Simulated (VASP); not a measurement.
Runs of VASP 6.6.1 on AgI. The structure is that of space group F-43m (No. 216), or close to it. The cells are those of the table. 

| level | potentials or basis | spin | U | cell | k mesh | cutoff (eV) | gap on the mesh (eV) | pressure (GPa) |
| --- | --- | --- | --- | --- | --- | --- | --- | --- |
| r2SCAN | VASP PAW PBE potentials, release 64 (I, Ag) | off | - | a = 4.515 Å, angles 60.0°, 2 atoms | 7 × 7 × 7 | 550 | 1.79 | 3.1 |
| LDA | VASP PAW LDA potentials, release 64 (I, Ag) | off | - | a = 4.484 Å, angles 60.0°, 2 atoms | 7 × 7 × 7 | 500 | 1.09 | 0.2 |
| r2SCAN | VASP PAW PBE potentials, release 64 (I, Ag) | off | - | a = 4.546 Å, angles 60.0°, 2 atoms | 7 × 7 × 7 | 550 | 1.79 | 2.2 |
| PBEsol+U | VASP PAW PBE potentials, release 64 (I, Ag) | off | Ag d U = 8.0 eV | a = 4.577 Å, angles 60.0°, 2 atoms | 7 × 7 × 7 | 500 | 2.10 | -0.3 |
| LDA | VASP PAW LDA potentials, release 64 (I, Ag) | off | - | a = 4.607 Å, angles 60.0°, 2 atoms | 7 × 7 × 7 | 500 | 1.09 | (b) |
| PBEsol+U | VASP PAW PBE potentials, release 64 (I, Ag) | off | Ag d U = 4.0 eV | a = 4.577 Å, angles 60.0°, 2 atoms | 7 × 7 × 7 | 500 | (a) | (c) |
| LDA | VASP PAW LDA potentials, release 64 (I, Ag) | off | - | a = 4.667 Å, angles 60.0°, 2 atoms | 7 × 7 × 7 | 500 | 1.09 | -3.5 |
| PBEsol | VASP PAW PBE potentials, release 64 (I, Ag) | off | - | a = 4.607 Å, angles 60.0°, 2 atoms | 7 × 7 × 7 | 500 | 1.20 | -1.0 |
| PBEsol | VASP PAW PBE potentials, release 64 (I, Ag) | non-collinear, zero start, SOC | - | a = 4.577 Å, angles 60.0°, 2 atoms | 5 × 5 × 5 | 500 | - | -0.3 |

Alike in all rows: task single point; smearing fermi-dirac 0.05 eV.

Question: Estimate the missing entries.

Answer: (a) 1.69; (b) -2.6; (c) -0.2.

Caveats: spin-orbit coupling is left out, which moves the levels of the heavy elements (at least some runs); the PAW data sets were made with another functional, which shifts forces and pressure a little (at least some runs); the cell stands under pressure (at least some runs); the cell stands under tension (at least some runs).

A k mesh can miss the band edges, and rows without SOC leave out spin-orbit coupling on Ag, I.

Wall-clock times with 2 atoms in the input: PBEsol single point, 18 s; LDA single point (3 runs), 17 to 19 s each; PBEsol+U single point (2 runs), 21 to 24 s each; PBEsol single point with spin-orbit coupling, 54 s; r2SCAN single point (2 runs), 67 to 75 s each. They ran on one MPI rank of various AMD EPYC and Intel Xeon processors. Launch command of the longest: `mpirun -np 1 vasp_std > vasp.out`. The times give a sense of scale, and aren't a controlled comparison. The hosts were shared, so the times are rough.
